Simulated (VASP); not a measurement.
Wanted: the native input for a VASP 6.6.1 run.

```yaml
Task: single point
Functional: PBE
Potentials_or_basis: VASP PAW PBE potentials, release 64 (Al)
Cutoff: 500 eV
k_mesh: 18 × 18 × 18
Occupations: gaussian, width 0.1 eV
Spin: no spin polarisation
Dipole_correction: no
Further_INCAR_settings: ALGO = Normal; EDIFF = 1e-06; NBANDS = 8
```

The structure of Al lies in POSCAR:

```
Al
1.0
    0.0000000000      2.0204029338      2.0204029338
    2.0204029338      0.0000000000      2.0204029338
    2.0204029338      2.0204029338      0.0000000000
Al
1
Direct
    0.0000000000      0.0000000000      0.0000000000
```

The input as run:

INCAR

```
SYSTEM = Al
ALGO = Normal
EDIFF = 1E-6
ENCUT = 500
GGA = PE
GGA_COMPAT = .FALSE.
ISIF = 2
ISMEAR = 0
LASPH = .TRUE.
LCHARG = .FALSE.
LREAL = .FALSE.
LWAVE = .FALSE.
NBANDS = 8
NELM = 120
PREC = Accurate
SIGMA = 0.1
```

KPOINTS

```
k-points
0
G
  18 18 18
  0 0 0
```

Potentials or basis: VASP PAW PBE potentials, release 64 (Al).

Run with:

```sh
$ cat potpaw_PBE.64/Al/POTCAR > POTCAR
$ mpirun -np 1 vasp_std > vasp.out
```

Results of the run:

- Pressure: 0.0 GPa
- Band gap on the k mesh: zero (an odd number of electrons rules out a gap without spin polarisation)

Run time: 8.9 s on 1 thread of Intel Xeon 8481C, with other jobs on the host, peak memory 0.14 GiB.
